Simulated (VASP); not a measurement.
Here is a VASP 6.6.1 calculation.

INCAR

```
PREC = Accurate
ENCUT = 520
EDIFF = 1E-6
ISMEAR = 0
SIGMA = 0.15
LREAL = False
LASPH = True
NELM = 80
ALGO = Fast
ISIF = 2
LWAVE = False
LCHARG = False
GGA = PS
NBANDS = 21
```

File KPOINTS:

```
regular mesh
0
Gamma
  18 18 10
```

POSCAR

```
Pb
1.0
    3.6192007182      0.0000000000      0.0000000000
   -1.8096003591      3.1343197634      0.0000000000
    0.0000000000      0.0000000000      5.8136000000
Pb
2
Direct
    0.3333333333      0.6666666667      0.2500000000
    0.6666666667      0.3333333333      0.7500000000
```

Potentials or basis: VASP PAW PBE potentials, release 64 (Pb_d).

The run is started by

```sh
$ cat potpaw_PBE.64/Pb_d/POTCAR > POTCAR
$ mpirun -np 1 vasp_std > vasp.out
```

**Question.** Predict the band gap on the k mesh.

**Answer.** Zero (bands 14 and 15 overlap by 6.95 eV).

**Question.** Estimate the pressure.

**Answer.** -3.7 GPa.

Stress tensor (GPa, compression positive):
```
-4.11  0.00  0.00
 0.00 -4.11  0.00
 0.00  0.00 -2.94
```

Caveat: the cell differs from its parent crystal (strain +0.040 along x and y, +0.040 along z); the cell stands under tension; the PAW data sets were made with another functional, which shifts forces and pressure a little; spin-orbit coupling is left out, which moves the levels of the heavy elements.

Cost: the PBEsol single point behind this (2 atoms in its input) took 4.6 min of wall time on one MPI rank of Intel Xeon Platinum 8375C (Ice Lake). The host was shared with other jobs, which can slow a run.
